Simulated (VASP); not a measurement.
# TiGa6 (R-3m) in VASP: single point with PBE

Aim: the single point of TiGa6 with PBE.

Everything below comes from runs of VASP 6.6.1. Logs are shortened: lines on timing, memory, paths and dates and some standing lists are left out, and cuts for length are marked.

## 1. The cell of the first run

Symmetry: R-3m, No. 166, trigonal system. Conventional cell: a = 5.530 Å, b = 5.530 Å, c = 14.798 Å, α = 90.00°, β = 90.00°, γ = 120.00°. Within 3.5 Å of Ti (site symmetry -3m) lie 8 Ga at 2.68 to 2.77 Å. Ga (site symmetry 3m) has 1 Ti at 2.68 Å and 9 Ga at 2.76 to 3.22 Å within 3.5 Å. Within 3.6 Å of Ga (site symmetry 2/m) lie 8 Ga at 2.76 to 2.94 Å and 2 Ti at 2.77 Å. Within 4.1 Å of Ga (site symmetry -3m) lie 12 Ga at 2.94 to 3.20 Å and 6 Ti at 4.03 Å.

The cell was generated, and may not be a known phase.

## 2. Single point, PBE

The input, INCAR:

```
SYSTEM = TiGa6
ALGO     = Normal         ! electronic algorithm
EDIFF    = 1E-6           ! SCF threshold, eV
ENCUT    = 500            ! plane-wave cutoff, eV
GGA      = PE             ! functional
GGA_COMPAT= .False.      
ISIF     = 2              ! what is computed and relaxed
ISMEAR   = 0              ! smearing method
LASPH    = .True.         ! aspherical terms in the spheres
LCHARG   = .False.        ! write CHGCAR
LREAL    = .False.        ! projectors in reciprocal space
LWAVE    = .False.        ! write WAVECAR
NBANDS   = 54             ! bands
NELM     = 120            ! most SCF steps
PREC     = Accurate       ! precision mode
SIGMA    = 0.2            ! smearing width, eV
```

The input, KPOINTS:

```
k-points
0
Gamma
  3 3 3
  0 0 0
```

The input, POSCAR:

```
TiGa6
1.0
    2.7651416405      1.5964552705      4.9325710263
   -2.7651416405      1.5964552705      4.9325710263
    0.0000000000     -3.1929105409      4.9325710263
Ti Ga
1 6
Direct
    0.0000000000      0.0000000000      0.0000000000
    0.8190902088      0.8190902088      0.8190902088
    0.1809097912      0.1809097912      0.1809097912
    0.5000000000      0.5000000000      0.0000000000
    0.0000000000      0.5000000000      0.5000000000
    0.5000000000      0.0000000000      0.5000000000
    0.5000000000      0.5000000000      0.5000000000
```

Potentials or basis: VASP PAW PBE potentials, release 64 (Ti_sv, Ga_d).

Launch:

```sh
$ cat potpaw_PBE.64/Ti_sv/POTCAR potpaw_PBE.64/Ga_d/POTCAR > POTCAR
$ mpirun -np 1 vasp_std > vasp.out
```

OUTCAR:

```text
SYSTEM = TiGa6
   EDIFF = 1E-6
   ENCUT = 500
   GGA = PE
   ISIF = 2
   ISMEAR = 0
   LASPH = .True.
   LREAL = .False.
   NELM = 120
   PREC = Accurate

 ion  position               nearest neighbor table
   1  0.000  0.000  0.000-   2 2.68   3 2.68   5 2.77   6 2.77   5 2.77   6 2.77   4 2.77   4 2.77

   2  0.819  0.819  0.819-   1 2.68   5 2.76   6 2.76   4 2.76
   3  0.181  0.181  0.181-   1 2.68   5 2.76   6 2.76   4 2.76
   4  0.500  0.500  0.000-   2 2.76   3 2.76   5 2.77   6 2.77   6 2.77   5 2.77   1 2.77   1 2.77

   5  0.000  0.500  0.500-   2 2.76   3 2.76   1 2.77   4 2.77   1 2.77   4 2.77   6 2.77   6 2.77

   6  0.500  0.000  0.500-   2 2.76   3 2.76   1 2.77   4 2.77   4 2.77   1 2.77   5 2.77   5 2.77

   7  0.500  0.500  0.500-

  LATTYP: Found a trigonal (rhomboedric) cell.
 ALAT       =     5.8757922574
 COS(alpha) =     0.5570732649

  Lattice vectors:

 A1 = (   2.7651416405,   1.5964552705,   4.9325710263)
 A2 = (  -2.7651416405,   1.5964552705,   4.9325710263)
 A3 = (   0.0000000000,  -3.1929105409,   4.9325710263)

Analysis of symmetry for initial positions (statically):
=====================================================================
 Subroutine PRICEL returns:
 Original cell was already a primitive cell.

 Routine SETGRP: Setting up the symmetry group for a
 trigonal (rhombohedral) supercell.

 Subroutine GETGRP returns: Found 12 space group operations
 (whereof 12 operations were pure point group operations)
 out of a pool of 12 trial point group operations.

The static configuration has the point symmetry D_3d.

Analysis of symmetry for dynamics (positions and initial velocities):
=====================================================================
 Subroutine PRICEL returns:
 Original cell was already a primitive cell.

 Routine SETGRP: Setting up the symmetry group for a
 trigonal (rhombohedral) supercell.

 Subroutine GETGRP returns: Found 12 space group operations
 (whereof 12 operations were pure point group operations)
 out of a pool of 12 trial point group operations.

The dynamic configuration has the point symmetry D_3d.

 Subroutine INISYM returns: Found 12 space group operations
 (whereof 12 operations are pure point group operations),
 and found     1 'primitive' translations

[... 88 lines left out ...]
   NSW    =      0    number of steps for IOM
   IBRION =     -1    ionic relax: 0-MD 1-quasi-New 2-CG
   NFREE  =      0    steps in history (QN), initial steepest desc. (CG)
   ISIF   =      2    stress and relaxation
   ISYM   =      2    0-nonsym 1-usesym 2-fastsym
   POTIM  = 0.5000    time-step for ionic-motion
   TEBEG  =    0.0;   TEEND  =   0.0 temperature during run
   PSTRESS=    0.0 pullay stress
   NELECT =      90.0000    total number of electrons
   NUPDOWN=      -1.0000    fix difference up-down
   EMIN   =  10.00;   EMAX   =-10.00  energy-range for DOS
   EFERMI =   0.00;   METHOD = LEGACY
   ISMEAR =     0;   SIGMA  =   0.20  broadening in eV -4-tet -1-fermi 0-gaus
   EFERMI_NEDOS =   21; number of points for ismear=-14 and -15
   IALGO  =     38    algorithm
   IMIX   =      4    mixing-type and parameters
     AMIX     =   0.40;   BMIX     =  1.00
     AMIX_MAG =   1.60;   BMIX_MAG =  1.00
  volume/ion in A,a.u.               =      18.66       125.95
  Fermi-wavevector in a.u.,A,eV,Ry     =   1.445848  2.732257 28.442674  2.090478
  Thomas-Fermi vector in A             =   2.563984
   LORBIT       =      0    0 simple, 1 ext, 2 COOP (PROOUT), +10 PAW based schemes
   GGA     = PE    functional components
   LHFCALC =     F    Hartree Fock is set to
   AEXX    =    0.0000 exact exchange contribution
   IVDW    =     0    specifies the selected vdW correction
   LEPSILON=     F    determine dielectric tensor
   LRPA    =     F    only Hartree local field effects (RPA)
 non-spin polarized calculation
 Gauss-broadening in eV      SIGMA  =   0.20
  energy-cutoff  :      500.00
  volume of cell :      130.65
 maximum number of plane-waves:      3330
 NGX is ok and might be reduce to    48

 number of electron      89.9999990 magnetization

 Free energy of the ion-electron system (eV)
  ---------------------------------------------------
  ext. energy  EPLUGINS =         0.00000000
  ---------------------------------------------------
  free energy    TOTEN  =       -25.34554504 eV

  energy without entropy =      -25.27827346  energy(sigma->0) =      -25.31190925

 E-fermi :   5.6944     XC(G=0): -11.0371

 val. band max:        5.5365145741   @ k =   0.3333   0.3333   0.0000
 cond. band min:       5.7324742874   @ k =   0.3333   0.3333   0.0000
 fundamental gap:      0.1959597133
 Fermi energy:         5.6943873784

 k-point     1 :       0.0000    0.0000    0.0000
  band No.  band energies     occupation
      1     -51.3383      2.00000
      2     -27.7535      2.00000
      3     -27.5368      2.00000
      4     -27.5368      2.00000
      5      -9.2679      2.00000
      6      -9.1974      2.00000
[... 331 lines left out ...]
     53       9.8162      0.00000
     54       9.9032      0.00000

------------------------ aborting loop because EDIFF is reached ----------------------------------------

  FORCE on cell =-STRESS in cart. coord.  units (eV):
  Direction    XX          YY          ZZ          XY          YZ          ZX
  --------------------------------------------------------------------------------------
  -------------------------------------------------------------------------------------
  Total        0.0246759      0.0246759      0.3546654     -0.0000000      0.0000000      0.0000000
  in kB        0.3026111      0.3026111      4.3494133     -0.0000000      0.0000000      0.0000000
  external PRESSURE =       1.6515452 kB  Pullay stress =       0.0000000 kB

 VOLUME and BASIS-vectors are now :
 -----------------------------------------------------------------------------
  energy-cutoff  :      500.00
  volume of cell :      130.65
      direct lattice vectors                 reciprocal lattice vectors
     2.765141640  1.596455270  4.932571026     0.180822564  0.104397956  0.067578010
    -2.765141640  1.596455270  4.932571026    -0.180822564  0.104397956  0.067578010
     0.000000000 -3.192910541  4.932571026     0.000000000 -0.208795911  0.067578010

 POSITION                                       TOTAL-FORCE (eV/Angst)
 -----------------------------------------------------------------------------------
      0.00000      0.00000      0.00000         0.000000     -0.000000      0.000000
      0.00000      0.00000     12.12066         0.000000     -0.000000     -0.003437
      0.00000      0.00000      2.67705         0.000000      0.000000      0.003437
      0.00000      1.59646      4.93257        -0.000000     -0.000000      0.000000
     -1.38257     -0.79823      4.93257         0.000000     -0.000000      0.000000
      1.38257     -0.79823      4.93257         0.000000     -0.000000      0.000000
      0.00000      0.00000      7.39886         0.000000     -0.000000      0.000000
 -----------------------------------------------------------------------------------
    total drift:                                0.000000     -0.000000      0.000000

  FREE ENERGIE OF THE ION-ELECTRON SYSTEM (eV)
  ---------------------------------------------------
  free  energy   TOTEN  =       -25.3455450357 eV

  energy  without entropy=      -25.2782734600  energy(sigma->0) =      -25.31190925
```

OSZICAR:

```text
N       E                     dE             d eps       ncg     rms          rms(c)
DAV:   1     0.863899421176E+03    0.86390E+03   -0.41329E+04   662   0.300E+03
DAV:   2     0.118362861904E+03   -0.74554E+03   -0.73049E+03   648   0.712E+02
DAV:   3    -0.165077299892E+02   -0.13487E+03   -0.12987E+03   794   0.212E+02
DAV:   4    -0.271264063272E+02   -0.10619E+02   -0.10386E+02   888   0.553E+01
DAV:   5    -0.275851993274E+02   -0.45879E+00   -0.45720E+00   946   0.103E+01    0.100E+01
DAV:   6    -0.289030342051E+02   -0.13178E+01   -0.30890E+01   828   0.237E+01    0.186E+01
DAV:   7    -0.257367085673E+02    0.31663E+01   -0.52952E+01   796   0.205E+01    0.469E+00
DAV:   8    -0.253586393152E+02    0.37807E+00   -0.18986E+00   708   0.816E+00    0.124E+00
DAV:   9    -0.253539483470E+02    0.46910E-02   -0.37981E-01   888   0.492E+00    0.101E+00
DAV:  10    -0.253458482741E+02    0.81001E-02   -0.49938E-02   798   0.197E+00    0.409E-01
DAV:  11    -0.253462544944E+02   -0.40622E-03   -0.81555E-03   808   0.128E+00    0.297E-01
DAV:  12    -0.253456713263E+02    0.58317E-03   -0.21155E-03   780   0.102E+00    0.146E-01
DAV:  13    -0.253455391631E+02    0.13216E-03   -0.11866E-03   936   0.269E-01    0.308E-02
DAV:  14    -0.253455420183E+02   -0.28551E-05   -0.24995E-04   798   0.207E-01    0.857E-03
DAV:  15    -0.253455435976E+02   -0.15793E-05   -0.30413E-05   904   0.104E-01    0.691E-03
DAV:  16    -0.253455451427E+02   -0.15452E-05   -0.24184E-05   764   0.561E-02    0.262E-03
DAV:  17    -0.253455450357E+02    0.10698E-06   -0.21926E-06   524   0.508E-02
   1 F= -.25345545E+02 E0= -.25311909E+02  d E =-.672716E-01
```

stdout:

```text
POSCAR found type information on POSCAR TiGa
 POSCAR found :  2 types and       7 ions
 scaLAPACK will be used
 LDA part: xc-table for (Slater+PW92), standard interpolation
 POSCAR, INCAR and KPOINTS ok, starting setup
 FFT: planning ... GRIDC
 FFT: planning ... GRID_SOFT
 FFT: planning ... GRID
 WAVECAR not read
 entering main loop
```

Wall time 97 s (1 thread of Intel Xeon (Emerald Rapids), shared host); peak memory 0.32 GiB.

Results:

```yaml
Free_energy: -25.3455 eV
Pressure: 0.2 GPa
Largest_force: 0.003 eV/Å
Band_gap_on_the_k_mesh: zero (bands 45 and 46 overlap by 0.84 eV)
```

Forces in eV/Å, atoms in the order of the input:
```
Ti   0.000  0.000  0.000
Ga   0.000  0.000 -0.003
Ga   0.000  0.000  0.003
Ga   0.000  0.000  0.000
Ga   0.000  0.000  0.000
Ga   0.000  0.000  0.000
Ga   0.000  0.000  0.000
```

Levels at points of the mesh, in eV from the Fermi level:
```csv
k point,band 42,band 43,band 44,band 45,band 46,band 47,band 48,band 49
"(0.00, 0.00, 0.00)",-1.88,-1.88,-1.63,-0.73,-0.73,-0.64,-0.64,0.79
```

Caveat: the k points lie up to 0.46 Å⁻¹ apart, too coarse for converged energies and pressures of a metal.

The gap in the log of VASP goes by the Fermi energy; the results here count the filled bands.